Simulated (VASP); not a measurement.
# C in VASP: notebook

The runs below take C through single point, with PBE.

All numbers are computed with VASP 6.6.1; they aren't measurements. Logs are shortened: lines on timing, memory, paths and dates and some standing lists are left out, and cuts for length are marked.

## Step 1: The cell of the first run

The cell holds a slab with vacuum, 2 atoms: a = 2.467 Å, b = 2.467 Å, c = 20.000 Å, α = 90.00°, β = 90.00°, γ = 60.00°.

## Step 2: Single point, PBE

INCAR reads:

```
SYSTEM = C
  PREC = Accurate
  ENCUT = 520
  EDIFF = 1E-6
  ISMEAR = 0
  SIGMA = 0.05
  LREAL = .FALSE.
  LASPH = .TRUE.
  NELM = 120
  ALGO = Normal
  ISIF = 2
  LWAVE = .FALSE.
  LCHARG = .FALSE.
  LDIPOL = .TRUE.
  IDIPOL = 3
  DIPOL = 0.5 0.5 0.500
  GGA = PE
  NBANDS = 11
  GGA_COMPAT = .FALSE.
  NELMDL = -8
```

KPOINTS reads:

```
Automatic mesh
0
G
  15 15 1
  0 0 0
```

POSCAR reads:

```
C
1.0
    2.4665238350      0.0000000000      0.0000000000
    1.2332619170      2.1360723000      0.0000000000
    0.0000000000      0.0000000000     20.0000001260
C
2
Direct
    0.0000000000      0.0000000000      0.4999999984
    0.6666666667      0.6666666667      0.5000000016
```

Potentials or basis: VASP PAW PBE potentials, release 64 (C).

Launch:

```
cat potpaw_PBE.64/C/POTCAR > POTCAR
mpirun -np 1 vasp_std > vasp.out
```

OUTCAR:

```text
SYSTEM = C
   PREC = Accurate
   ENCUT = 520
   EDIFF = 1E-6
   ISMEAR = 0
   LREAL = .FALSE.
   LASPH = .TRUE.
   NELM = 120
   ISIF = 2
   GGA = PE
   NELMDL = -8

 ion  position               nearest neighbor table
   1  0.000  0.000  0.500-   2 1.42   2 1.42   2 1.42
   2  0.667  0.667  0.500-   1 1.42   1 1.42   1 1.42

  LATTYP: Found a hexagonal cell.
 ALAT       =     2.4665238346
 C/A-ratio  =     8.1085776854

  Lattice vectors:

 A1 = (  -1.2332619170,  -2.1360723000,   0.0000000000)
 A2 = (   2.4665238350,   0.0000000000,   0.0000000000)
 A3 = (   0.0000000000,   0.0000000000,  20.0000001260)

Analysis of symmetry for initial positions (statically):
=====================================================================
 Subroutine PRICEL returns:
 Original cell was already a primitive cell.

 Routine SETGRP: Setting up the symmetry group for a
 hexagonal supercell.

 Subroutine GETGRP returns: Found 24 space group operations
 (whereof 12 operations were pure point group operations)
 out of a pool of 24 trial point group operations.

The static configuration has the point symmetry D_3h.
 The point group associated with its full space group is D_6h.

Analysis of symmetry for dynamics (positions and initial velocities):
=====================================================================
 Subroutine PRICEL returns:
 Original cell was already a primitive cell.

 Routine SETGRP: Setting up the symmetry group for a
 hexagonal supercell.

 Subroutine GETGRP returns: Found 24 space group operations
 (whereof 12 operations were pure point group operations)
 out of a pool of 24 trial point group operations.

The dynamic configuration has the point symmetry D_3h.
 The point group associated with its full space group is D_6h.

 Subroutine INISYM returns: Found 24 space group operations
 (whereof 12 operations are pure point group operations),
 and found     1 'primitive' translations

----------------------------------------------------------------------------------------

                                     Primitive cell

  volume of cell :     105.3735

  direct lattice vectors                    reciprocal lattice vectors
     2.466523835  0.000000000  0.000000000     0.405428882 -0.234074474  0.000000000
     1.233261917  2.136072300  0.000000000     0.000000000  0.468148948  0.000000000
     0.000000000  0.000000000 20.000000126     0.000000000  0.000000000  0.050000000

  length of vectors
     2.466523835  2.466523835 20.000000126     0.468148948  0.468148948  0.050000000

  position of ions in fractional coordinates (direct lattice)
     0.000000000  0.000000000  0.499999998
     0.666666667  0.666666667  0.500000002

  ion indices of the primitive-cell ions
   primitive index   ion index
                 1           1
                 2           2

----------------------------------------------------------------------------------------

 KPOINTS: Automatic mesh

Automatic generation of k-mesh.
 Grid dimensions read from file:
 generate k-points for:   15   15    1

 Generating k-lattice:

  Cartesian coordinates                     Fractional coordinates (reciprocal lattice)
     0.027028592 -0.015604965  0.000000000     0.066666667  0.000000000  0.000000000
     0.000000000  0.031209930  0.000000000     0.000000000  0.066666667  0.000000000
     0.000000000  0.000000000  0.050000000     0.000000000  0.000000000  1.000000000

  Length of vectors
     0.031209930  0.031209930  0.050000000

  Shift w.r.t. Gamma in fractional coordinates (k-lattice)
     0.000000000  0.000000000  0.000000000

 Subroutine IBZKPT returns following result:
 ===========================================

 Found     27 irreducible k-points:

 Following reciprocal coordinates:
            Coordinates               Weight
  0.000000  0.000000  0.000000      1.000000
  0.066667  0.000000  0.000000      6.000000
  0.133333  0.000000  0.000000      6.000000
  0.200000  0.000000  0.000000      6.000000
  0.266667  0.000000  0.000000      6.000000
  0.333333  0.000000  0.000000      6.000000
[... 16 lines left out ...]
 -0.466667  0.200000  0.000000     12.000000
 -0.400000  0.200000  0.000000      6.000000
 [... further k-points ...]
   k-points           NKPTS =     27   k-points in BZ     NKDIM =     27   number of bands    NBANDS=     11
   number of dos      NEDOS =    301   number of ions     NIONS =      2
   total plane-waves  NPLWV =  48600
   dimension x,y,z NGX =    18 NGY =   18 NGZ =  150
   dimension x,y,z NGXF=    36 NGYF=   36 NGZF=  300
   ions per type =               2
   NGX,Y,Z   is equivalent  to a cutoff of  12.13, 12.13, 12.47 a.u.
   NGXF,Y,Z  is equivalent  to a cutoff of  24.26, 24.26, 24.94 a.u.
 SYSTEM =  C
   PREC   = accura    normal or accurate (medium, high low for compatibility)
   ISTART =      0    job   : 0-new  1-cont  2-samecut
   ICHARG =      2    charge: 1-file 2-atom 10-const
   ISPIN  =      1    spin polarized calculation?
   LNONCOLLINEAR =      F non collinear calculations
   LSORBIT =      F    spin-orbit coupling
   LASPH  =      T    aspherical Exc in radial PAW
   ENCUT  =  520.0 eV  38.22 Ry    6.18 a.u.   4.59  4.59 37.19*2*pi/ulx,y,z
   NELM   =    120;   NELMIN=  2; NELMDL= -8     # of ELM steps
   EDIFF  = 0.1E-05   stopping-criterion for ELM
   LREAL  =      F    real-space projection
   EDIFFG = 0.1E-04   stopping-criterion for IOM
   NSW    =      0    number of steps for IOM
   IBRION =     -1    ionic relax: 0-MD 1-quasi-New 2-CG
   NFREE  =      0    steps in history (QN), initial steepest desc. (CG)
   ISIF   =      2    stress and relaxation
   ISYM   =      2    0-nonsym 1-usesym 2-fastsym
   POTIM  = 0.5000    time-step for ionic-motion
   TEBEG  =    0.0;   TEEND  =   0.0 temperature during run
   PSTRESS=    0.0 pullay stress
   NELECT =       8.0000    total number of electrons
   NUPDOWN=      -1.0000    fix difference up-down
   EMIN   =  10.00;   EMAX   =-10.00  energy-range for DOS
   EFERMI =   0.00;   METHOD = LEGACY
   ISMEAR =     0;   SIGMA  =   0.05  broadening in eV -4-tet -1-fermi 0-gaus
   EFERMI_NEDOS =   21; number of points for ismear=-14 and -15
   IALGO  =     38    algorithm
   IMIX   =      4    mixing-type and parameters
     AMIX     =   0.40;   BMIX     =  1.00
     AMIX_MAG =   1.60;   BMIX_MAG =  1.00
  volume/ion in A,a.u.               =      52.69       355.55
  Fermi-wavevector in a.u.,A,eV,Ry     =   0.693204  1.309966  6.538032  0.480532
  Thomas-Fermi vector in A             =   1.775352
   LORBIT       =      0    0 simple, 1 ext, 2 COOP (PROOUT), +10 PAW based schemes
   GGA     = PE    functional components
   LHFCALC =     F    Hartree Fock is set to
   AEXX    =    0.0000 exact exchange contribution
   IVDW    =     0    specifies the selected vdW correction
   LEPSILON=     F    determine dielectric tensor
   LRPA    =     F    only Hartree local field effects (RPA)
 non-spin polarized calculation
 Gauss-broadening in eV      SIGMA  =   0.05
  energy-cutoff  :      520.00
  volume of cell :      105.37
 maximum number of plane-waves:      2880
   NGX =  9   NGY =  9   NGZ = 75

 dipolmoment           0.000000      0.000000      0.000000 electrons x Angstroem

 number of electron       7.9999997 magnetization

 dipolmoment           0.000000      0.000000     -0.000000 electrons x Angstroem

 Free energy of the ion-electron system (eV)
  ---------------------------------------------------
  ext. energy  EPLUGINS =         0.00000000
  ---------------------------------------------------
  free energy    TOTEN  =       -18.44855482 eV

  energy without entropy =      -18.44805331  energy(sigma->0) =      -18.44830407

 E-fermi :  -2.7449     XC(G=0):  -2.1673

 val. band max:       -2.7449129733   @ k =  -0.3333   0.3333   0.0000
 cond. band min:      -2.7449126414   @ k =  -0.3333   0.3333   0.0000
 fundamental gap:      0.0000003319
 Fermi energy:        -2.7449128074

 k-point     1 :       0.0000    0.0000    0.0000
  band No.  band energies     occupation
      1     -22.2622      2.00000
      2     -10.3577      2.00000
      3      -5.7913      2.00000
      4      -5.7913      2.00000
      5       0.5182      0.00000
      6       1.3140      0.00000
      7       1.6625      0.00000
      8       2.5897      0.00000
      9       3.0252      0.00000
     10       5.3268      0.00000
     11       5.5562      0.00000

 k-point     2 :       0.0667    0.0000    0.0000
  band No.  band energies     occupation
      1     -22.1572      2.00000
      2     -10.2324      2.00000
      3      -6.2155      2.00000
      4      -6.0131      2.00000
      5       0.6607      0.00000
      6       1.4583      0.00000
      7       1.8085      0.00000
      8       2.7344      0.00000
      9       3.1696      0.00000
     10       5.4498      0.00000
     11       5.6284      0.00000

 k-point     3 :       0.1333    0.0000    0.0000
  band No.  band energies     occupation
      1     -21.8430      2.00000
      2      -9.8585      2.00000
      3      -7.3425      2.00000
      4      -6.5753      2.00000
      5       1.0881      0.00000
      6       1.8908      0.00000
      7       2.2467      0.00000
      8       3.1682      0.00000
      9       3.6026      0.00000
     10       5.2829      0.00000
     11       5.5925      0.00000

 k-point     4 :       0.2000    0.0000    0.0000
  band No.  band energies     occupation
      1     -21.3218      2.00000
      2      -9.2430      2.00000
      3      -8.8881      2.00000
      4      -7.2783      2.00000
      5       1.7999      0.00000
      6       2.6090      0.00000
      7       2.9770      0.00000
      8       3.8884      0.00000
      9       4.3224      0.00000
     10       5.4689      0.00000
     11       5.7853      0.00000

 k-point     5 :       0.2667    0.0000    0.0000
  band No.  band energies     occupation
      1     -20.5979      2.00000
      2     -10.6176      2.00000
      3      -8.4011      2.00000
      4      -7.9624      2.00000
      5       2.7938      0.00000
      6       3.5662      0.00000
      7       3.9988      0.00000
      8       4.0754      0.00000
      9       4.9199      0.00000
     10       5.1626      0.00000
     11       5.3947      0.00000
[... 211 lines left out ...]
 k-point    21 :       0.4000    0.2000    0.0000
  band No.  band energies     occupation
      1     -19.4784      2.00000
      2     -11.6899      2.00000
      3     -10.2113      2.00000
      4      -7.1182      2.00000
      5       2.1487      0.00000
      6       4.3549      0.00000
      7       5.1640      0.00000
      8       5.6061      0.00000
      9       6.4597      0.00000
     10       6.9216      0.00000
     11       8.0655      0.00000

 k-point    22 :       0.4667    0.2000    0.0000
  band No.  band energies     occupation
      1     -18.4842      2.00000
      2     -12.9704      2.00000
      3     -11.0291      2.00000
      4      -6.0270      2.00000
      5       0.6752      0.00000
      6       5.7585      0.00000
      7       6.5256      0.00000
      8       7.0652      0.00000
      9       7.8371      0.00000
     10       8.2196      0.00000
     11       8.4237      0.00000

 k-point    23 :      -0.4667    0.2000    0.0000
  band No.  band energies     occupation
      1     -17.3421      2.00000
      2     -14.3918      2.00000
      3     -11.4554      2.00000
      4      -4.8929      2.00000
      5      -0.7109      0.00000
      6       7.4063      0.00000
      7       7.9431      0.00000
      8       8.1360      0.00000
      9       8.8169      0.00000
     10       9.2802      0.00000
     11      10.0767      0.00000

 k-point    24 :      -0.4000    0.2000    0.0000
  band No.  band energies     occupation
      1     -16.4171      2.00000
      2     -15.4258      2.00000
      3     -11.5881      2.00000
      4      -4.2454      2.00000
      5      -1.4471      0.00000
      6       8.0541      0.00000
      7       8.5779      0.00000
      8       9.1555      0.00000
      9       9.3840      0.00000
     10      10.3892      0.00000
     11      10.8406      0.00000

 [... further k-points ...]

------------------------ aborting loop because EDIFF is reached ----------------------------------------

 vacuum level on the upper side and lower side of the slab       (xc-potential included)        -0.126        -0.126

  FORCE on cell =-STRESS in cart. coord.  units (eV):
  Direction    XX          YY          ZZ          XY          YZ          ZX
  --------------------------------------------------------------------------------------
  -------------------------------------------------------------------------------------
  Total        0.0783518      0.0783518     -0.0108778     -0.0000000      0.0000000      0.0000000
  in kB        1.1913201      1.1913201     -0.1653942     -0.0000000      0.0000000      0.0000000
  external PRESSURE =       0.7390820 kB  Pullay stress =       0.0000000 kB

 VOLUME and BASIS-vectors are now :
 -----------------------------------------------------------------------------
  energy-cutoff  :      520.00
  volume of cell :      105.37
      direct lattice vectors                 reciprocal lattice vectors
     2.466523835  0.000000000  0.000000000     0.405428882 -0.234074474  0.000000000
     1.233261917  2.136072300  0.000000000     0.000000000  0.468148948  0.000000000
     0.000000000  0.000000000 20.000000126     0.000000000  0.000000000  0.050000000

 POSITION                                       TOTAL-FORCE (eV/Angst)
 -----------------------------------------------------------------------------------
      0.00000      0.00000     10.00000        -0.000000     -0.000000      0.000000
      2.46652      1.42405     10.00000         0.000000      0.000000      0.000000
 -----------------------------------------------------------------------------------
    total drift:                               -0.000000     -0.000000     -0.000029

  FREE ENERGIE OF THE ION-ELECTRON SYSTEM (eV)
  ---------------------------------------------------
  free  energy   TOTEN  =       -18.4485548163 eV

  energy  without entropy=      -18.4480533144  energy(sigma->0) =      -18.44830407

 vacuum level on the upper side and lower side of the slab         1.425         1.425
```

Wall time 33 s (1 thread of Intel Xeon 8481C, shared host); peak memory 0.2 GiB.

What came out:

```yaml
Free_energy: -18.4486 eV
Band_gap_on_the_k_mesh: zero (filled and empty bands touch)
```

Levels at points of the mesh, in eV from the Fermi level:
```
           k point  band 1  band 2  band 3  band 4  band 5  band 6  band 7  band 8
(0.00, 0.00, 0.00)  -19.52   -7.61   -3.05   -3.05    3.26    4.06    4.41    5.33
```

## Step 3: Single point, PBE

This run uses another cell than the first one.

Changes to INCAR since step 2:

```diff
@@ -12,3 +12,3 @@
   LWAVE = .FALSE.
-  LCHARG = .FALSE.
+  LCHARG = .TRUE.
   LDIPOL = .TRUE.
@@ -17,2 +17,5 @@
   GGA = PE
+  LELF = .TRUE.
+  LVHAR = .TRUE.
+  LVACPOTAV = .TRUE.
   NBANDS = 11
```

KPOINTS reads:

```
regular mesh
0
G
  15 15 1
  0 0 0
```

POSCAR reads:

```
C
1.0
    2.4911890730      0.0000000000      0.0000000000
    1.2455945360      2.1574330230      0.0000000000
    0.0000000000      0.0000000000     20.0000000000
C
2
Direct
    0.0000000000      0.0000000000      0.5000000000
    0.6666666667      0.6666666667      0.5000000000
```

Potentials or basis: VASP PAW PBE potentials, release 64 (C).

Launch:

```
cat potpaw_PBE.64/C/POTCAR > POTCAR
mpirun -np 1 vasp_std > vasp.out
```

Run time: 50 s. Hardware: 1 thread of Intel Xeon 8481C, shared host; peak memory 0.22 GiB.

It converged, with:

| Property | Result |
| --- | --- |
| Free energy | -18.4371 eV |
| Band gap on the k mesh | zero (filled and empty bands touch) |

Levels at points of the mesh, in eV from the Fermi level:
```tsv
k point	band 2	band 3	band 4	band 5	band 6	band 7
(0.00, 0.00, 0.00)	-7.41	-3.06	-3.06	3.35	4.14	4.49
```
